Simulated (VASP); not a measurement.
Runs of VASP 6.6.1 on W. The structure is that of space group Fm-3m (No. 225), or close to it. The cells are those of the table. This isn't the form of W at room conditions, which is bcc.

```csv
task,cell,cutoff (eV),smearing,gap on the mesh (eV),pressure (GPa)
electric field gradients,"a = 2.910 Å, angles 60.0°, 1 atom",400,fermi-dirac 0.05 eV,none,-14.3
electric field gradients,"a = 2.854 Å, angles 60.0°, 1 atom",400,fermi-dirac 0.05 eV,none,(a)
electric field gradients,"a = 2.883 Å, angles 60.0°, 1 atom",400,fermi-dirac 0.05 eV,none,-7.5
electric field gradients,"a = 2.883 Å, angles 60.0°, 1 atom",400,tetrahedron,none,-7.1
relaxation of cell and atoms,"relaxed from a = 2.789 Å, angles 60.0°, 1 atom",500,fermi-dirac 0.05 eV,none,0.0
electric field gradients,"a = 2.797 Å, angles 60.0°, 1 atom",400,fermi-dirac 0.05 eV,none,(b)
```

Alike in all rows: level PBE; potentials or basis VASP PAW PBE potentials, release 64 (W_sv); no spin polarisation; k mesh 16 × 16 × 16.

Q: Fill in the values left out.

A: (a) 0.4; (b) 20.4.

Caveats: spin-orbit coupling is left out, which moves the levels of the heavy elements; the cell stands under tension (at least some runs); tetrahedron occupations give inexact forces and stress in metals (at least some runs); the cell stands under pressure (at least some runs).

A k mesh can miss the band edges, and the runs leave out spin-orbit coupling on W.

A gap of «none» marks levels without a gap at the run's occupations.

Timing: 6 timed runs behind this took 16 s to 2.5 min of wall time each (median 33 s), on one MPI rank of Intel Xeon (Emerald Rapids) or Intel Xeon 8481C. Of these: PBE cell relaxation, 2.5 min. Launch command: `mpirun -np 1 vasp_std > vasp.out`. The hosts were shared with other jobs.
